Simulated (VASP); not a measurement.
The system is TaN.

```
CELL_PARAMETERS angstrom
2.93800 0.00000 0.00000
-1.46900 2.54438 0.00000
0.00000 0.00000 2.88300
ATOMIC_POSITIONS crystal
Ta 0.00000 0.00000 0.50000
N 0.66667 0.33333 0.00000
```

Program: VASP 6.6.1. Alike in all runs: task single point; potentials or basis VASP PAW PBE potentials, release 64 (Ta_pv, N); cell as given.

Question: Order these runs on this cell by their pressure, lowest first.
A. level PBE0; spin off; k mesh 6 × 6 × 4; cutoff (eV) 640; smearing fermi-dirac 0.05 eV; grid for exact exchange (PRECFOCK) Normal; second try timeout; share of exact exchange 0.25
B. level PBEsol-based global hybrid with 25 % exact exchange; spin off; k mesh 5 × 5 × 5; cutoff (eV) 520; smearing fermi-dirac 0.05 eV; grid for exact exchange (PRECFOCK) Normal; share of exact exchange 0.25
C. level revPBE; spin non-collinear, zero start, SOC; k mesh 10 × 10 × 9; cutoff (eV) 520; smearing methfessel-paxton 0.1 eV
D. level r2SCAN0; spin off; k mesh 5 × 5 × 5; cutoff (eV) 710; smearing fermi-dirac 0.05 eV; grid for exact exchange (PRECFOCK) Normal; second try not_converged; share of exact exchange 0.25

Answer: B (-10.8 GPa), D (-5.9 GPa), A (-3.9 GPa), C (9.2 GPa).

Caveats: some runs use coarse meshes; the PAW data sets were made with another functional, which shifts forces and pressure a little; the cell stands under pressure (at least some runs).

Time and hardware: 4 timed runs behind this (inputs of 2 atoms) took 79 s to 2.2 h of wall time each, on 1 to 8 MPI ranks of various AMD EPYC and Intel Xeon processors. Among them: revPBE single point with spin-orbit coupling, 79 s on one MPI rank; PBE0 single point, 7.7 min on 8 MPI ranks; r2SCAN0 single point, 2.2 h on 4 MPI ranks. Each time covers all that its run computed. The hosts were shared, so the times are rough.
